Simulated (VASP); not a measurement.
# Mg4Si in VASP: a series of runs

Mg4Si is run at these levels: PBEsol; tasks: relaxation of the atoms.

Everything below comes from runs of VASP 6.6.1. Logs are shortened: lines on timing, memory, paths and dates and some standing lists are left out, and cuts for length are marked.

## Step 1: The cell of the first run

The cell holds a slab with vacuum, 5 atoms: a = 3.188 Å, b = 3.188 Å, c = 26.663 Å, α = 90.00°, β = 90.00°, γ = 120.00°.

## Step 2: Relaxation of the atoms, PBEsol

The input, INCAR:

```
ALGO = Normal
DIPOL = 0.5 0.5 0.510
EDIFF = 1E-6
EDIFFG = -0.03
ENCUT = 520
GGA = PS
IBRION = 2
IDIPOL = 3
ISIF = 2
ISMEAR = 0
LASPH = T
LCHARG = F
LDIPOL = T
LREAL = F
LWAVE = F
NELM = 80
NSW = 90
PREC = Accurate
SIGMA = 0.1
```

The input, KPOINTS:

```
k-points
0
Gamma
  9 9 1
```

The input, POSCAR:

```
Mg4Si
1.0
    3.1881999938      0.0000000000      0.0000000000
   -1.5940999969      2.7610621870      0.0000000000
    0.0000000000      0.0000000000     26.6626988054
Mg Si
4 1
Selective dynamics
Direct
    0.6666666667      0.3333333333      0.3187974354  F F F
    0.3333333333      0.6666666667      0.4145954247  F F F
    0.6666666667      0.3333333333      0.5089990241  T T T
    0.3333333333      0.6666666667      0.6063904499  T T T
    0.3333333333      0.6666666667      0.7009045131  T T T
```

Potentials or basis: VASP PAW PBE potentials, release 64 (Mg, Si).

Command:

```
$ cat potpaw_PBE.64/Mg/POTCAR potpaw_PBE.64/Si/POTCAR > POTCAR
$ mpirun -np 1 vasp_std > vasp.out
```

OUTCAR:

```text
EDIFF = 1E-6
   EDIFFG = -0.03
   ENCUT = 520
   GGA = PS
   IBRION = 2
   ISIF = 2
   ISMEAR = 0
   LASPH = T
   LREAL = F
   NELM = 80
   NSW = 90
   PREC = Accurate

 ion  position               nearest neighbor table
   1  0.667  0.333  0.319-   2 3.15   2 3.15   2 3.15
   2  0.333  0.667  0.415-   3 3.12   3 3.12   3 3.12   1 3.15   1 3.15   1 3.15
   3  0.667  0.333  0.509-   2 3.12   2 3.12   2 3.12   4 3.18   4 3.18   4 3.18
   4  0.333  0.667  0.606-   5 2.52   3 3.18   3 3.18   3 3.18
   5  0.333  0.667  0.701-   4 2.52

  LATTYP: Found a hexagonal cell.
 ALAT       =     3.1881999938
 C/A-ratio  =     8.3629317035

  Lattice vectors:

 A1 = (   3.1881999938,   0.0000000000,   0.0000000000)
 A2 = (  -1.5940999969,   2.7610621870,   0.0000000000)
 A3 = (   0.0000000000,   0.0000000000,  26.6626988054)

Analysis of symmetry for initial positions (statically):
=====================================================================
 Subroutine PRICEL returns:
 Original cell was already a primitive cell.

 Routine SETGRP: Setting up the symmetry group for a
 hexagonal supercell.

 Subroutine GETGRP returns: Found  6 space group operations
 (whereof  6 operations were pure point group operations)
 out of a pool of 24 trial point group operations.

The static configuration has the point symmetry C_3v.

Analysis of symmetry for dynamics (positions and initial velocities):
=====================================================================
 Subroutine PRICEL returns:
 Original cell was already a primitive cell.

 Routine SETGRP: Setting up the symmetry group for a
 hexagonal supercell.

 Subroutine GETGRP returns: Found  6 space group operations
 (whereof  6 operations were pure point group operations)
 out of a pool of 24 trial point group operations.

The dynamic configuration has the point symmetry C_3v.

Analysis of constrained symmetry for selective dynamics:
=====================================================================
 Subroutine PRICEL returns:
 Original cell was already a primitive cell.

 Routine SETGRP: Setting up the symmetry group for a
 hexagonal supercell.

 Subroutine GETGRP returns: Found  6 space group operations
 (whereof  6 operations were pure point group operations)
 out of a pool of 24 trial point group operations.

The constrained configuration has the point symmetry C_3v.

 Subroutine INISYM returns: Found  6 space group operations
 (whereof  6 operations are pure point group operations),
 and found     1 'primitive' translations

----------------------------------------------------------------------------------------

                                     Primitive cell

  volume of cell :     234.7069

  direct lattice vectors                    reciprocal lattice vectors
     3.188199994  0.000000000  0.000000000     0.313656609  0.181089728  0.000000000
    -1.594099997  2.761062187  0.000000000     0.000000000  0.362179456  0.000000000
     0.000000000  0.000000000 26.662698805     0.000000000  0.000000000  0.037505581

  length of vectors
     3.188199994  3.188199994 26.662698805     0.362179456  0.362179456  0.037505581

  position of ions in fractional coordinates (direct lattice)
     0.666666667  0.333333333  0.318797435
     0.333333333  0.666666667  0.414595425
     0.666666667  0.333333333  0.508999024
     0.333333333  0.666666667  0.606390450
     0.333333333  0.666666667  0.700904513

  ion indices of the primitive-cell ions
   primitive index   ion index
                 1           1
                 2           2
                 3           3
                 4           4
                 5           5

----------------------------------------------------------------------------------------

 KPOINTS: k-points

Automatic generation of k-mesh.
 Grid dimensions read from file:
 generate k-points for:    9    9    1

 Generating k-lattice:

  Cartesian coordinates                     Fractional coordinates (reciprocal lattice)
     0.034850734  0.020121081  0.000000000     0.111111111 -0.000000000  0.000000000
     0.000000000  0.040242162  0.000000000     0.000000000  0.111111111  0.000000000
     0.000000000  0.000000000  0.037505581     0.000000000  0.000000000  1.000000000

  Length of vectors
     0.040242162  0.040242162  0.037505581

  Shift w.r.t. Gamma in fractional coordinates (k-lattice)
     0.000000000  0.000000000  0.000000000

 Subroutine IBZKPT returns following result:
 ===========================================

 Found     12 irreducible k-points:

 Following reciprocal coordinates:
            Coordinates               Weight
  0.000000  0.000000  0.000000      1.000000
  0.111111  0.000000  0.000000      6.000000
  0.222222  0.000000  0.000000      6.000000
  0.333333 -0.000000  0.000000      6.000000
  0.444444  0.000000  0.000000      6.000000
  0.111111  0.111111  0.000000      6.000000
  0.222222  0.111111  0.000000     12.000000
  0.333333  0.111111  0.000000     12.000000
  0.444444  0.111111  0.000000      6.000000
  0.222222  0.222222  0.000000      6.000000
  0.333333  0.222222  0.000000     12.000000
  0.333333  0.333333  0.000000      2.000000
   k-points           NKPTS =     12   k-points in BZ     NKDIM =     12   number of bands    NBANDS=     10
   number of dos      NEDOS =    301   number of ions     NIONS =      5
   total plane-waves  NPLWV = 115200
   dimension x,y,z NGX =    24 NGY =   24 NGZ =  200
   dimension x,y,z NGXF=    48 NGYF=   48 NGZF=  400
   ions per type =               4   1
   NGX,Y,Z   is equivalent  to a cutoff of  12.51, 12.51, 12.47 a.u.
   NGXF,Y,Z  is equivalent  to a cutoff of  25.03, 25.03, 24.94 a.u.
 SYSTEM =  unknown system
   PREC   = accura    normal or accurate (medium, high low for compatibility)
   ISTART =      0    job   : 0-new  1-cont  2-samecut
   ICHARG =      2    charge: 1-file 2-atom 10-const
   ISPIN  =      1    spin polarized calculation?
   LNONCOLLINEAR =      F non collinear calculations
   LSORBIT =      F    spin-orbit coupling
   LASPH  =      T    aspherical Exc in radial PAW
   ENCUT  =  520.0 eV  38.22 Ry    6.18 a.u.   5.93  5.93 49.57*2*pi/ulx,y,z
   NELM   =     80;   NELMIN=  2; NELMDL= -5     # of ELM steps
   EDIFF  = 0.1E-05   stopping-criterion for ELM
   LREAL  =      F    real-space projection
   EDIFFG = -.3E-01   stopping-criterion for IOM
   NSW    =     90    number of steps for IOM
   IBRION =      2    ionic relax: 0-MD 1-quasi-New 2-CG
   NFREE  =      1    steps in history (QN), initial steepest desc. (CG)
   ISIF   =      2    stress and relaxation
   ISYM   =      2    0-nonsym 1-usesym 2-fastsym
   POTIM  = 0.5000    time-step for ionic-motion
   TEBEG  =    0.0;   TEEND  =   0.0 temperature during run
   PSTRESS=    0.0 pullay stress
   NELECT =      12.0000    total number of electrons
   NUPDOWN=      -1.0000    fix difference up-down
   EMIN   =  10.00;   EMAX   =-10.00  energy-range for DOS
   EFERMI =   0.00;   METHOD = LEGACY
   ISMEAR =     0;   SIGMA  =   0.10  broadening in eV -4-tet -1-fermi 0-gaus
   EFERMI_NEDOS =   21; number of points for ismear=-14 and -15
   IALGO  =     38    algorithm
   IMIX   =      4    mixing-type and parameters
     AMIX     =   0.40;   BMIX     =  1.00
     AMIX_MAG =   1.60;   BMIX_MAG =  1.00
  volume/ion in A,a.u.               =      46.94       316.78
  Fermi-wavevector in a.u.,A,eV,Ry     =   0.607612  1.148221  5.023173  0.369193
  Thomas-Fermi vector in A             =   1.662139
   LORBIT       =      0    0 simple, 1 ext, 2 COOP (PROOUT), +10 PAW based schemes
   GGA     = PS    functional components
   LHFCALC =     F    Hartree Fock is set to
   AEXX    =    0.0000 exact exchange contribution
   IVDW    =     0    specifies the selected vdW correction
   LEPSILON=     F    determine dielectric tensor
   LRPA    =     F    only Hartree local field effects (RPA)
 conjugate gradient relaxation of ions
 non-spin polarized calculation
 Gauss-broadening in eV      SIGMA  =   0.10
  energy-cutoff  :      520.00
  volume of cell :      234.71
 maximum number of plane-waves:      6364
 NGX is ok and might be reduce to    24
   NGX = 11   NGY = 11   NGZ = 99

--------------------------------------- Ionic step        1  -------------------------------------------

 number of electron      11.9999999 magnetization

 Free energy of the ion-electron system (eV)
  ---------------------------------------------------
  ext. energy  EPLUGINS =         0.00000000
  ---------------------------------------------------
  free energy    TOTEN  =       -10.53036026 eV

  energy without entropy =      -10.50163460  energy(sigma->0) =      -10.51599743

------------------------ aborting loop because EDIFF is reached ----------------------------------------

  FORCE on cell =-STRESS in cart. coord.  units (eV):
  Direction    XX          YY          ZZ          XY          YZ          ZX
  --------------------------------------------------------------------------------------
  -------------------------------------------------------------------------------------
  Total       -3.3315499     -3.3315499      1.8127700      0.0000000     -0.0000000      0.0000000
  in kB      -22.7421259    -22.7421259     12.3744939      0.0000000     -0.0000000      0.0000000
  external PRESSURE =     -11.0365859 kB  Pullay stress =       0.0000000 kB
[... 297 lines left out ...]
  energy  without entropy=      -10.5497777443  energy(sigma->0) =      -10.56264482

--------------------------------------- Ionic step        9  -------------------------------------------

 number of electron      11.9999999 magnetization

 dipolmoment           0.000000      0.000000      0.052102 electrons x Angstroem

 Free energy of the ion-electron system (eV)
  ---------------------------------------------------
  ext. energy  EPLUGINS =         0.00000000
  ---------------------------------------------------
  free energy    TOTEN  =       -10.57600066 eV

  energy without entropy =      -10.55029976  energy(sigma->0) =      -10.56315021

 E-fermi :  -0.7671     XC(G=0):  -4.8071

 val. band max:       -0.7881655316   @ k =   0.2222   0.1111   0.0000
 cond. band min:      -0.7567330249   @ k =   0.4444   0.0000   0.0000
 fundamental gap:      0.0314325067
 Fermi energy:        -0.7671414899

 k-point     1 :       0.0000    0.0000    0.0000
  band No.  band energies     occupation
      1      -9.8343      2.00000
      2      -7.3870      2.00000
      3      -6.5321      2.00000
      4      -5.2294      2.00000
      5      -3.7047      2.00000
      6      -2.2763      2.00000
      7      -0.2723      0.00000
      8       1.6836      0.00000
      9       2.9427      0.00000
     10       3.7599      0.00000
[... 131 lines left out ...]
 k-point    12 :       0.3333    0.3333    0.0000
  band No.  band energies     occupation
      1      -5.6190      2.00000
      2      -2.3905      2.00000
      3      -2.3835      2.00000
      4      -1.0944      2.00000
      5      -1.0709      1.99998
      6      -1.0394      1.99988
      7      -0.3907      0.00000
      8      -0.2710      0.00000
      9      -0.1911      0.00000
     10       0.1002      0.00000

------------------------ aborting loop because EDIFF is reached ----------------------------------------

 vacuum level on the upper side and lower side of the slab       (xc-potential included)         0.478        -0.619

  FORCE on cell =-STRESS in cart. coord.  units (eV):
  Direction    XX          YY          ZZ          XY          YZ          ZX
  --------------------------------------------------------------------------------------
  -------------------------------------------------------------------------------------
  Total       -3.2748180     -3.2748180      0.4327893     -0.0000000     -0.0000000      0.0000000
  in kB      -22.3548571    -22.3548571      2.9543452     -0.0000000     -0.0000000      0.0000000
  external PRESSURE =     -13.9184564 kB  Pullay stress =       0.0000000 kB

 VOLUME and BASIS-vectors are now :
 -----------------------------------------------------------------------------
  energy-cutoff  :      520.00
  volume of cell :      234.71
      direct lattice vectors                 reciprocal lattice vectors
     3.188199994  0.000000000  0.000000000     0.313656609  0.181089728  0.000000000
    -1.594099997  2.761062187  0.000000000     0.000000000  0.362179456  0.000000000
     0.000000000  0.000000000 26.662698805     0.000000000  0.000000000  0.037505581
[... 11 lines left out ...]
  FREE ENERGIE OF THE ION-ELECTRON SYSTEM (eV)
  ---------------------------------------------------
  free  energy   TOTEN  =       -10.5760006613 eV

  energy  without entropy=      -10.5502997610  energy(sigma->0) =      -10.56315021

 reached required accuracy - stopping structural energy minimisation

 vacuum level on the upper side and lower side of the slab         4.072         2.959
```

It took 3.5 min on 1 thread of AMD EPYC 7R43 (Zen 3), shared host; peak memory 0.31 GiB.

Results:

* Free energy: -10.5760 eV
* Energy gained by relaxing: 9.1 meV/atom
* Ionic steps: 9
* Band gap on the k mesh: 0.03 eV (least direct gap 0.14 eV)

Step by step:
| step | energy change (eV) | largest force on free atoms (eV/Å) | pressure (GPa) |
| --- | --- | --- | --- |
| 1 | 0.0000 | 0.6787 | -1.10 |
| 2 | -0.0315 | 0.3392 | -1.24 |
| 3 | -0.0447 | 0.0601 | -1.38 |
| 4 | -0.0448 | 0.0549 | -1.37 |
| 5 | -0.0448 | 0.0519 | -1.37 |
| 6 | -0.0450 | 0.0416 | -1.37 |
| 7 | -0.0456 | 0.0314 | -1.38 |
| 8 | -0.0452 | 0.0713 | -1.41 |
| 9 | -0.0456 | 0.0256 | -1.39 |

Final structure:
```cif
data_structure
_symmetry_space_group_name_H-M 'P 1'
_symmetry_Int_Tables_number 1
_cell_length_a 3.1882
_cell_length_b 3.1882
_cell_length_c 26.6627
_cell_angle_alpha 90.000
_cell_angle_beta 90.000
_cell_angle_gamma 120.000
_cell_volume 234.71
loop_
_atom_site_label
_atom_site_type_symbol
_atom_site_fract_x
_atom_site_fract_y
_atom_site_fract_z
_atom_site_occupancy
Mg1 Mg 0.66667 0.33333 0.31880 1
Mg2 Mg 0.33333 0.66667 0.41460 1
Mg3 Mg 0.66667 0.33333 0.50864 1
Mg4 Mg 0.33333 0.66667 0.60394 1
Si1 Si 0.33333 0.66667 0.70404 1
```

Caveat: semilocal functionals underestimate gaps, and a narrow one can read as zero; the PAW data sets were made with another functional, which shifts forces and pressure a little.

## Step 3: Relaxation of the atoms, PBEsol

The input, INCAR:

```
SYSTEM = Mg4Si
PREC = Accurate ; ENCUT = 520
EDIFF = 1E-6 ; ISMEAR = 0
SIGMA = 0.1 ; LREAL = .FALSE.
LASPH = .TRUE. ; NELM = 60
ALGO = Normal ; ISIF = 2
LWAVE = .FALSE. ; LCHARG = .FALSE.
LDIPOL = .TRUE. ; IDIPOL = 3
DIPOL = 0.5 0.5 0.504 ; GGA = PS
IBRION = 2 ; NSW = 90
EDIFFG = -0.03
```

The input, KPOINTS:

```
regular mesh
0
G
  9 9 1
  0 0 0
```

POSCAR, as its differences from that of step 2:

```diff
@@ -13,2 +13,2 @@
     0.3333333333      0.6666666667      0.6063904499  T T T
-    0.3333333333      0.6666666667      0.7009045131  T T T
+    0.0000000000      0.0000000000      0.6716501602  T T T
```

Potentials or basis: VASP PAW PBE potentials, release 64 (Mg, Si).

Command:

```
$ cat potpaw_PBE.64/Mg/POTCAR potpaw_PBE.64/Si/POTCAR > POTCAR
$ mpirun -np 1 vasp_std > vasp.out
```

It took 5.2 min on 1 thread of AMD EPYC 7R43 (Zen 3), shared host; peak memory 0.31 GiB.

It converged, with:

```
Free energy               : -11.0913 eV
Energy gained by relaxing : 66.1 meV/atom
Ionic steps               : 14
Band gap on the k mesh    : zero (bands 6 and 7 overlap by 0.18 eV)
```

Step by step:
```tsv
step	energy change (eV)	largest force on free atoms (eV/Å)	pressure (GPa)
1	0.0000	1.7203	0.54
2	-0.1997	0.9712	-0.15
3	-0.2892	0.3414	-0.73
4	-0.2936	0.3345	-0.84
5	-0.2935	0.3416	-0.86
6	-0.3037	0.2429	-0.90
7	-0.3177	0.0712	-1.00
8	-0.3178	0.0661	-1.00
9	-0.3190	0.0612	-1.01
10	-0.3221	0.0531	-1.05
11	-0.3268	0.0468	-1.11
12	-0.3304	0.0337	-1.23
13	-0.3301	0.0628	-1.30
14	-0.3306	0.0146	-1.26
```

Final structure:
```cif
data_structure
_symmetry_space_group_name_H-M 'P 1'
_symmetry_Int_Tables_number 1
_cell_length_a 3.1882
_cell_length_b 3.1882
_cell_length_c 26.6627
_cell_angle_alpha 90.000
_cell_angle_beta 90.000
_cell_angle_gamma 120.000
_cell_volume 234.71
loop_
_atom_site_label
_atom_site_type_symbol
_atom_site_fract_x
_atom_site_fract_y
_atom_site_fract_z
_atom_site_occupancy
Mg1 Mg 0.66667 0.33333 0.31880 1
Mg2 Mg 0.33333 0.66667 0.41460 1
Mg3 Mg 0.66667 0.33333 0.50933 1
Mg4 Mg 0.33333 0.66667 0.60690 1
Si1 Si 0.00000 0.00000 0.68790 1
```

Levels at points of the mesh, in eV from the Fermi level:
```csv
k point,band 3,band 4,band 5,band 6,band 7,band 8,band 9,band 10
"(0.00, 0.00, 0.00)",-5.73,-4.45,-2.91,-1.37,0.86,2.74,3.78,4.63
```

Caveat: the PAW data sets were made with another functional, which shifts forces and pressure a little.

The gap in the log of VASP goes by the Fermi energy; the results here count the filled bands.